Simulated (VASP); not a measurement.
# SiC3 (P-4m2) in VASP: settings compared

Aim: see how the results for SiC3 move with the level of theory and the settings. Levels: LDA, PBEsol. Tasks: single point.

Everything below comes from runs of VASP 6.6.1. Logs are shortened: lines on timing, memory, paths and dates and some standing lists are left out, and cuts for length are marked.

## (1) The cell of the first run

Symmetry: P-4m2, No. 115, tetragonal system. The conventional cell has a = 2.796 Å, b = 2.796 Å, c = 4.090 Å, α = 90.00°, β = 90.00°, γ = 90.00°. Within 2.2 Å of C (site symmetry 2mm) lie 2 C at 1.65 Å and 2 Si at 1.82 Å. C (site symmetry -4m2) has 4 C at 1.65 Å within 2.2 Å. Si (site symmetry -4m2) has 4 C at 1.82 Å within 2.4 Å.

## (2) Single point, LDA

INCAR reads:

```
PREC = Accurate
ENCUT = 600
EDIFF = 1E-6
ISMEAR = 0
SIGMA = 0.01
LREAL = False
LASPH = True
NELM = 120
ALGO = Normal
ISIF = 2
LWAVE = False
LCHARG = False
NBANDS = 16
GGA_COMPAT = False
```

KPOINTS reads:

```
regular mesh
0
Gamma
  2 2 2
```

POSCAR reads:

```
SiC3
1.0
    2.7964006874      0.0000000000      0.0000000000
    0.0000000000      2.7964006874      0.0000000000
    0.0000000000      0.0000000000      4.0900436006
C Si
3 1
Direct
    0.5000000000      0.0000000000      0.7862689761
    0.5000000000      0.5000000000      0.0000000000
    0.0000000000      0.5000000000      0.2137310239
    0.0000000000      0.0000000000      0.5000000000
```

Potentials or basis: VASP PAW LDA potentials, release 64 (C, Si).

Launch:

```bash
cat potpaw_LDA.64/C/POTCAR potpaw_LDA.64/Si/POTCAR > POTCAR
mpirun -np 1 vasp_std > vasp.out
```

OUTCAR:

```text
PREC = Accurate
   ENCUT = 600
   EDIFF = 1E-6
   ISMEAR = 0
   LREAL = False
   LASPH = True
   NELM = 120
   ISIF = 2

 ion  position               nearest neighbor table
   1  0.500  0.000  0.786-   2 1.65   2 1.65   4 1.82   4 1.82
   2  0.500  0.500  0.000-   1 1.65   3 1.65   1 1.65   3 1.65
   3  0.000  0.500  0.214-   2 1.65   2 1.65   4 1.82   4 1.82
   4  0.000  0.000  0.500-   1 1.82   3 1.82   3 1.82   1 1.82

  LATTYP: Found a simple tetragonal cell.
 ALAT       =     2.7964006874
 C/A-ratio  =     1.4626099969

  Lattice vectors:

 A1 = (   2.7964006874,   0.0000000000,   0.0000000000)
 A2 = (   0.0000000000,   2.7964006874,   0.0000000000)
 A3 = (   0.0000000000,   0.0000000000,   4.0900436006)

Analysis of symmetry for initial positions (statically):
=====================================================================
 Subroutine PRICEL returns:
 Original cell was already a primitive cell.

 Routine SETGRP: Setting up the symmetry group for a
 simple tetragonal supercell.

 Subroutine GETGRP returns: Found  8 space group operations
 (whereof  8 operations were pure point group operations)
 out of a pool of 16 trial point group operations.

The static configuration has the point symmetry D_2d.

Analysis of symmetry for dynamics (positions and initial velocities):
=====================================================================
 Subroutine PRICEL returns:
 Original cell was already a primitive cell.

 Routine SETGRP: Setting up the symmetry group for a
 simple tetragonal supercell.

 Subroutine GETGRP returns: Found  8 space group operations
 (whereof  8 operations were pure point group operations)
 out of a pool of 16 trial point group operations.

The dynamic configuration has the point symmetry D_2d.

 Subroutine INISYM returns: Found  8 space group operations
 (whereof  8 operations are pure point group operations),
 and found     1 'primitive' translations

----------------------------------------------------------------------------------------

                                     Primitive cell

  volume of cell :      31.9836

  direct lattice vectors                    reciprocal lattice vectors
     2.796400687  0.000000000  0.000000000     0.357602544  0.000000000  0.000000000
     0.000000000  2.796400687  0.000000000     0.000000000  0.357602544  0.000000000
     0.000000000  0.000000000  4.090043601     0.000000000  0.000000000  0.244496171

  length of vectors
     2.796400687  2.796400687  4.090043601     0.357602544  0.357602544  0.244496171

  position of ions in fractional coordinates (direct lattice)
     0.500000000  0.000000000  0.786268976
     0.500000000  0.500000000  0.000000000
     0.000000000  0.500000000  0.213731024
     0.000000000  0.000000000  0.500000000

  ion indices of the primitive-cell ions
   primitive index   ion index
                 1           1
                 2           2
                 3           3
                 4           4

----------------------------------------------------------------------------------------

 KPOINTS: regular mesh

Automatic generation of k-mesh.
 Grid dimensions read from file:
 generate k-points for:    2    2    2

 Generating k-lattice:

  Cartesian coordinates                     Fractional coordinates (reciprocal lattice)
     0.178801272  0.000000000  0.000000000     0.500000000  0.000000000  0.000000000
     0.000000000  0.178801272  0.000000000     0.000000000  0.500000000  0.000000000
     0.000000000  0.000000000  0.122248086     0.000000000  0.000000000  0.500000000

  Length of vectors
     0.178801272  0.178801272  0.122248086

  Shift w.r.t. Gamma in fractional coordinates (k-lattice)
     0.000000000  0.000000000  0.000000000

 Subroutine IBZKPT returns following result:
 ===========================================

 Found      6 irreducible k-points:

 Following reciprocal coordinates:
            Coordinates               Weight
  0.000000  0.000000  0.000000      1.000000
  0.500000  0.000000  0.000000      2.000000
  0.500000  0.500000  0.000000      1.000000
  0.000000  0.000000  0.500000      1.000000
  0.500000  0.000000  0.500000      2.000000
  0.500000  0.500000  0.500000      1.000000
   k-points           NKPTS =      6   k-points in BZ     NKDIM =      6   number of bands    NBANDS=     16
   number of dos      NEDOS =    301   number of ions     NIONS =      4
   total plane-waves  NPLWV =  20736
   dimension x,y,z NGX =    24 NGY =   24 NGZ =   36
   dimension x,y,z NGXF=    48 NGYF=   48 NGZF=   72
   ions per type =               3   1
   NGX,Y,Z   is equivalent  to a cutoff of  14.27, 14.27, 14.63 a.u.
   NGXF,Y,Z  is equivalent  to a cutoff of  28.54, 28.54, 29.27 a.u.
 SYSTEM =  unknown system
   PREC   = accura    normal or accurate (medium, high low for compatibility)
   ISTART =      0    job   : 0-new  1-cont  2-samecut
   ICHARG =      2    charge: 1-file 2-atom 10-const
   ISPIN  =      1    spin polarized calculation?
   LNONCOLLINEAR =      F non collinear calculations
   LSORBIT =      F    spin-orbit coupling
   LASPH  =      T    aspherical Exc in radial PAW
   ENCUT  =  600.0 eV  44.10 Ry    6.64 a.u.   5.59  5.59  8.17*2*pi/ulx,y,z
   NELM   =    120;   NELMIN=  2; NELMDL= -5     # of ELM steps
   EDIFF  = 0.1E-05   stopping-criterion for ELM
   LREAL  =      F    real-space projection
   EDIFFG = 0.1E-04   stopping-criterion for IOM
   NSW    =      0    number of steps for IOM
   IBRION =     -1    ionic relax: 0-MD 1-quasi-New 2-CG
   NFREE  =      0    steps in history (QN), initial steepest desc. (CG)
   ISIF   =      2    stress and relaxation
   ISYM   =      2    0-nonsym 1-usesym 2-fastsym
   POTIM  = 0.5000    time-step for ionic-motion
   TEBEG  =    0.0;   TEEND  =   0.0 temperature during run
   PSTRESS=    0.0 pullay stress
   NELECT =      16.0000    total number of electrons
   NUPDOWN=      -1.0000    fix difference up-down
   EMIN   =  10.00;   EMAX   =-10.00  energy-range for DOS
   EFERMI =   0.00;   METHOD = LEGACY
   ISMEAR =     0;   SIGMA  =   0.01  broadening in eV -4-tet -1-fermi 0-gaus
   EFERMI_NEDOS =   21; number of points for ismear=-14 and -15
   IALGO  =     38    algorithm
   IMIX   =      4    mixing-type and parameters
     AMIX     =   0.40;   BMIX     =  1.00
     AMIX_MAG =   1.60;   BMIX_MAG =  1.00
  volume/ion in A,a.u.               =       8.00        53.96
  Fermi-wavevector in a.u.,A,eV,Ry     =   1.299589  2.455866 22.979297  1.688931
  Thomas-Fermi vector in A             =   2.430843
   LORBIT       =      0    0 simple, 1 ext, 2 COOP (PROOUT), +10 PAW based schemes
   GGA     = CA    functional components
   LHFCALC =     F    Hartree Fock is set to
   AEXX    =    0.0000 exact exchange contribution
   IVDW    =     0    specifies the selected vdW correction
   LEPSILON=     F    determine dielectric tensor
   LRPA    =     F    only Hartree local field effects (RPA)
 non-spin polarized calculation
 Gauss-broadening in eV      SIGMA  =   0.01
  energy-cutoff  :      600.00
  volume of cell :       31.98
 maximum number of plane-waves:      1084
 NGX is ok and might be reduce to    24
   NGX = 11   NGY = 11   NGZ = 17

 number of electron      15.9999999 magnetization

 Free energy of the ion-electron system (eV)
  ---------------------------------------------------
  ext. energy  EPLUGINS =         0.00000000
  ---------------------------------------------------
  free energy    TOTEN  =       -32.59197168 eV

  energy without entropy =      -32.59197168  energy(sigma->0) =      -32.59197168

 E-fermi :   9.7141     XC(G=0): -12.2862

 val. band max:        9.6154315005   @ k =   0.0000   0.0000   0.0000
 cond. band min:      10.9785703822   @ k =   0.5000   0.5000   0.0000
 fundamental gap:      1.3631388817
 Fermi energy:         9.7141022438

 k-point     1 :       0.0000    0.0000    0.0000
  band No.  band energies     occupation
      1      -9.0504      2.00000
      2      -2.3640      2.00000
      3      -1.2939      2.00000
      4       4.1305      2.00000
      5       4.1305      2.00000
      6       8.8873      2.00000
      7       9.6154      2.00000
      8       9.6154      2.00000
      9      11.2671      0.00000
     10      12.3570      0.00000
     11      14.4230      0.00000
     12      14.9601      0.00000
     13      14.9601      0.00000
     14      17.6667      0.00000
     15      22.8165      0.00000
     16      24.0602      0.00000

 k-point     2 :       0.5000    0.0000    0.0000
  band No.  band energies     occupation
      1      -5.9675      2.00000
      2      -4.6385      2.00000
      3       0.7181      2.00000
      4       2.7076      2.00000
      5       3.0829      2.00000
      6       3.2298      2.00000
      7       5.6076      2.00000
      8       8.7465      2.00000
      9      14.2843      0.00000
     10      15.1761      0.00000
     11      15.4812      0.00000
     12      17.0496      0.00000
     13      19.5139      0.00000
     14      19.6845      0.00000
     15      20.7745      0.00000
     16      22.0460      0.00000

 k-point     3 :       0.5000    0.5000    0.0000
  band No.  band energies     occupation
      1      -2.9008      2.00000
      2      -2.1679      2.00000
      3      -2.1679      2.00000
      4       0.9628      2.00000
      5       3.4305      2.00000
      6       4.2218      2.00000
      7       4.2218      2.00000
      8       5.6598      2.00000
      9      10.9786      0.00000
     10      10.9786      0.00000
     11      11.3430      0.00000
     12      14.3431      0.00000
     13      21.8912      0.00000
     14      22.3253      0.00000
     15      22.3253      0.00000
     16      24.9279      0.00000

 k-point     4 :       0.0000    0.0000    0.5000
  band No.  band energies     occupation
      1      -7.9324      2.00000
      2      -6.2500      2.00000
      3       4.3108      2.00000
      4       4.6018      2.00000
      5       4.6018      2.00000
      6       5.5440      2.00000
      7       8.0948      2.00000
      8       8.0948      2.00000
      9      12.1679      0.00000
     10      12.3754      0.00000
     11      15.3959      0.00000
     12      17.1463      0.00000
     13      17.4534      0.00000
     14      17.4534      0.00000
     15      19.8477      0.00000
     16      21.7512      0.00000

 k-point     5 :       0.5000    0.0000    0.5000
  band No.  band energies     occupation
      1      -5.4087      2.00000
      2      -3.7771      2.00000
      3      -1.8117      2.00000
      4      -1.1187      2.00000
      5       5.7320      2.00000
      6       6.8553      2.00000
      7       7.2990      2.00000
      8       8.8711      2.00000
      9      12.5867      0.00000
     10      15.0469      0.00000
     11      15.6062      0.00000
     12      15.6347      0.00000
     13      17.5384      0.00000
     14      18.1773      0.00000
     15      20.6174      0.00000
     16      21.9313      0.00000

 k-point     6 :       0.5000    0.5000    0.5000
  band No.  band energies     occupation
      1      -2.5461      2.00000
      2      -1.8014      2.00000
      3      -1.8014      2.00000
      4       2.1070      2.00000
      5       2.3208      2.00000
      6       2.7464      2.00000
      7       2.7464      2.00000
      8       3.1588      2.00000
      9      14.7434      0.00000
     10      14.7434      0.00000
     11      15.3630      0.00000
     12      18.3935      0.00000
     13      19.1190      0.00000
     14      19.1190      0.00000
     15      19.2366      0.00000
     16      21.7673      0.00000

------------------------ aborting loop because EDIFF is reached ----------------------------------------

  FORCE on cell =-STRESS in cart. coord.  units (eV):
  Direction    XX          YY          ZZ          XY          YZ          ZX
  --------------------------------------------------------------------------------------
  -------------------------------------------------------------------------------------
  Total        1.1450261      1.1450261     -2.9701869      0.0000000      0.0000000     -0.0000000
  in kB       57.3586927     57.3586927   -148.7879033      0.0000000      0.0000000     -0.0000000
  external PRESSURE =     -11.3568393 kB  Pullay stress =       0.0000000 kB

 VOLUME and BASIS-vectors are now :
 -----------------------------------------------------------------------------
  energy-cutoff  :      600.00
  volume of cell :       31.98
      direct lattice vectors                 reciprocal lattice vectors
     2.796400687  0.000000000  0.000000000     0.357602544  0.000000000  0.000000000
     0.000000000  2.796400687  0.000000000     0.000000000  0.357602544  0.000000000
     0.000000000  0.000000000  4.090043601     0.000000000  0.000000000  0.244496171

 POSITION                                       TOTAL-FORCE (eV/Angst)
 -----------------------------------------------------------------------------------
      1.39820      0.00000      3.21587         0.000000     -0.000000      0.385896
      1.39820      1.39820      0.00000        -0.000000      0.000000      0.000000
      0.00000      1.39820      0.87417        -0.000000     -0.000000     -0.385896
      0.00000      0.00000      2.04502        -0.000000     -0.000000      0.000000
 -----------------------------------------------------------------------------------
    total drift:                                0.000000     -0.000000     -0.000000

  FREE ENERGIE OF THE ION-ELECTRON SYSTEM (eV)
  ---------------------------------------------------
  free  energy   TOTEN  =       -32.5919716790 eV

  energy  without entropy=      -32.5919716790  energy(sigma->0) =      -32.59197168
```

Run time: 3.3 s. Hardware: 1 thread of Intel Xeon 6975P-C, shared host; peak memory 0.13 GiB.

Results:

* Free energy: -32.5920 eV
* Pressure: -1.1 GPa
* Largest force: 0.386 eV/Å
* Band gap on the k mesh: 1.36 eV, indirect (least direct gap 1.65 eV)

Forces in eV/Å, atoms in the order of the input:
```
C    0.000  0.000  0.386
C    0.000  0.000  0.000
C    0.000  0.000 -0.386
Si   0.000  0.000  0.000
```

Levels at points of the mesh, in eV from the valence-band top:
```csv
k point,band 4,band 5,band 6,band 7,band 8,band 9,band 10,band 11,band 12,band 13
"(0.00, 0.00, 0.00)",-5.48,-5.48,-0.73,0.00,0.00,1.65,2.74,4.81,5.34,5.34
"(0.50, 0.00, 0.00)",-6.91,-6.53,-6.39,-4.01,-0.87,4.67,5.56,5.87,7.43,9.90
"(0.50, 0.50, 0.00)",-8.65,-6.18,-5.39,-5.39,-3.96,1.36,1.36,1.73,4.73,12.28
"(0.00, 0.00, 0.50)",-5.01,-5.01,-4.07,-1.52,-1.52,2.55,2.76,5.78,7.53,7.84
"(0.50, 0.00, 0.50)",-10.73,-3.88,-2.76,-2.32,-0.74,2.97,5.43,5.99,6.02,7.92
"(0.50, 0.50, 0.50)",-7.51,-7.29,-6.87,-6.87,-6.46,5.13,5.13,5.75,8.78,9.50
```

Caveat: the k points lie up to 1.12 Å⁻¹ apart. A k mesh can miss the band edges.

## (3) Single point, LDA

INCAR reads:

```
SYSTEM = SiC3
PREC = Accurate
ENCUT = 600
EDIFF = 1E-6
ISMEAR = 0
SIGMA = 0.01
LREAL = .FALSE.
LASPH = .TRUE.
NELM = 120
ALGO = Normal
ISIF = 2
LWAVE = .FALSE.
LCHARG = .FALSE.
GGA = CA
NBANDS = 16
GGA_COMPAT = .FALSE.
```

KPOINTS reads:

```
regular mesh
0
G
  2 2 2
  0 0 0
```

POSCAR is that of step 2.

Potentials or basis: VASP PAW LDA potentials, release 64 (C, Si).

Launch:

```bash
cat potpaw_LDA.64/C/POTCAR potpaw_LDA.64/Si/POTCAR > POTCAR
mpirun -np 1 vasp_std > vasp.out
```

It took 3.6 s on 1 thread of Intel Xeon 6975P-C, shared host; peak memory 0.13 GiB.

Results (log left out):

| Item | Value |
| --- | --- |
| Free energy | -32.5920 eV |
| Pressure | -1.1 GPa |
| Largest force | 0.386 eV/Å |
| Band gap on the k mesh | 1.36 eV, indirect (least direct gap 1.65 eV) |

Forces on the atoms (eV/Å):
```
C    0.000  0.000  0.386
C    0.000  0.000  0.000
C    0.000  0.000 -0.386
Si   0.000  0.000  0.000
```

Stress tensor (GPa, compression positive):
```
  5.74   0.00   0.00
  0.00   5.74   0.00
  0.00   0.00 -14.88
```

Levels at points of the mesh, in eV from the valence-band top:
| k point | band 5 | band 6 | band 7 | band 8 | band 9 | band 10 | band 11 | band 12 |
| --- | --- | --- | --- | --- | --- | --- | --- | --- |
| (0.00, 0.00, 0.00) | -5.48 | -0.73 | 0.00 | 0.00 | 1.65 | 2.74 | 4.81 | 5.34 |
| (0.50, 0.00, 0.00) | -6.53 | -6.39 | -4.01 | -0.87 | 4.67 | 5.56 | 5.87 | 7.43 |
| (0.50, 0.50, 0.00) | -6.18 | -5.39 | -5.39 | -3.96 | 1.36 | 1.36 | 1.73 | 4.73 |
| (0.00, 0.00, 0.50) | -5.01 | -4.07 | -1.52 | -1.52 | 2.55 | 2.76 | 5.78 | 7.53 |
| (0.50, 0.00, 0.50) | -3.88 | -2.76 | -2.32 | -0.74 | 2.97 | 5.43 | 5.99 | 6.02 |
| (0.50, 0.50, 0.50) | -7.29 | -6.87 | -6.87 | -6.46 | 5.13 | 5.13 | 5.75 | 8.78 |

Caveat: the k points lie up to 1.12 Å⁻¹ apart.

## (4) Single point, PBEsol

INCAR reads:

```
  PREC = Accurate
  ENCUT = 600
  EDIFF = 1E-6
  ISMEAR = 0
  SIGMA = 0.01
  LREAL = F
  LASPH = T
  NELM = 120
  ALGO = Normal
  ISIF = 2
  LWAVE = F
  LCHARG = F
  GGA = PS
  NBANDS = 16
  GGA_COMPAT = F
```

KPOINTS reads:

```
regular mesh
0
Gamma
  2 2 2
```

POSCAR is that of step 3.

Potentials or basis: VASP PAW PBE potentials, release 64 (C, Si).

Launch:

```bash
cat potpaw_PBE.64/C/POTCAR potpaw_PBE.64/Si/POTCAR > POTCAR
mpirun -np 1 vasp_std > vasp.out
```

Run time: 4.6 s. Hardware: 1 thread of Intel Xeon 6975P-C, shared host; peak memory 0.14 GiB.

Results (log left out):

```yaml
Free_energy: -30.8502 eV
Pressure: 4.7 GPa
Largest_force: 0.442 eV/Å
Band_gap_on_the_k_mesh: 1.30 eV, indirect (least direct gap 1.59 eV)
```

Forces on the atoms (eV/Å):
```
C    0.000  0.000  0.442
C    0.000  0.000  0.000
C    0.000  0.000 -0.442
Si   0.000  0.000  0.000
```

Stress tensor (GPa, compression positive):
```
11.52  0.00  0.00
 0.00 11.52  0.00
 0.00  0.00 -9.07
```

Levels at points of the mesh, in eV from the valence-band top:
```tsv
k point	band 4	band 5	band 6	band 7	band 8	band 9	band 10	band 11	band 12	band 13
(0.00, 0.00, 0.00)	-5.51	-5.51	-0.72	0.00	0.00	1.59	2.67	4.83	5.38	5.38
(0.50, 0.00, 0.00)	-6.94	-6.59	-6.43	-4.02	-0.88	4.61	5.57	5.89	7.47	9.98
(0.50, 0.50, 0.00)	-8.68	-6.21	-5.42	-5.42	-3.98	1.30	1.30	1.65	4.77	12.42
(0.00, 0.00, 0.50)	-5.03	-5.03	-4.12	-1.53	-1.53	2.52	2.72	5.73	7.51	7.90
(0.50, 0.00, 0.50)	-10.77	-3.89	-2.76	-2.32	-0.75	2.86	5.44	5.98	6.03	7.94
(0.50, 0.50, 0.50)	-7.54	-7.32	-6.90	-6.90	-6.49	5.14	5.14	5.75	8.75	9.51
```

Caveat: the k points lie up to 1.12 Å⁻¹ apart; the PAW data sets were made with another functional, which shifts forces and pressure a little.
